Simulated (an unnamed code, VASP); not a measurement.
**Two plane-wave programs on Ga2Se**

```
Ga Se
1.0
     1.91295    1.10444    5.35830
    -1.91295    1.10444    5.35830
     0.00000   -2.20889    5.35830
Ga Se
2 1
Direct
  0.77145 0.77145 0.77145
  0.22855 0.22855 0.22855
  0.00000 0.00000 0.00000
```

Alike in both runs: task relaxation of cell and atoms; functional PBE; k mesh 12 × 12 × 12; occupations gaussian, width 0.1 eV; no spin polarisation.

```csv
,VASP,unnamed code
version,VASP 6.6.1,unnamed code
potentials or method,"VASP PAW PBE potentials, release 64 (Ga_d, Se)","scalar-relativistic, plane waves, PAW"
plane-wave cutoff (eV),600,420
valence electrons in the cell,32,42
```

The unnamed code gave:

```
gap on the k mesh at the Fermi level, each at its own relaxed structure (eV)  : none
relaxed volume (Å³/atom)                                                      : 22.37
relaxed length of the cell vector where the two differ most in proportion (Å) : 5.840
```

What did VASP give for the same quantities?

gap on the k mesh at the Fermi level, each at its own relaxed structure (eV): none; relaxed volume (Å³/atom): 22.42; relaxed length of the cell vector where the two differ most in proportion (Å): 5.842.

A gap of «none» marks a metal or a gap that the smearing closes. VASP's potentials hold 32 valence electrons a cell and the unnamed code's 42, so a difference there can come from the potentials and not from the codes.

Time and hardware:

|  | VASP | unnamed code |
| --- | --- | --- |
| wall time | not given | 96 s |
| run on | 1 core | 1 thread |
| processor | virtual AMD Turin | Arm Neoverse V1 |
| launch command | `mpirun -np 1 vasp_std > vasp.out` | `dft run input.yaml --threads 1 --pin off --max-ram 2560MiB --backend cpu --events-out ev --progress --plain --runs-dir out` |

Each run was timed once on a shared host, so it is rough. The unnamed code's time covers its whole relaxation, of 4 steps. The unnamed code was a development build. These times show the scale of the cost.
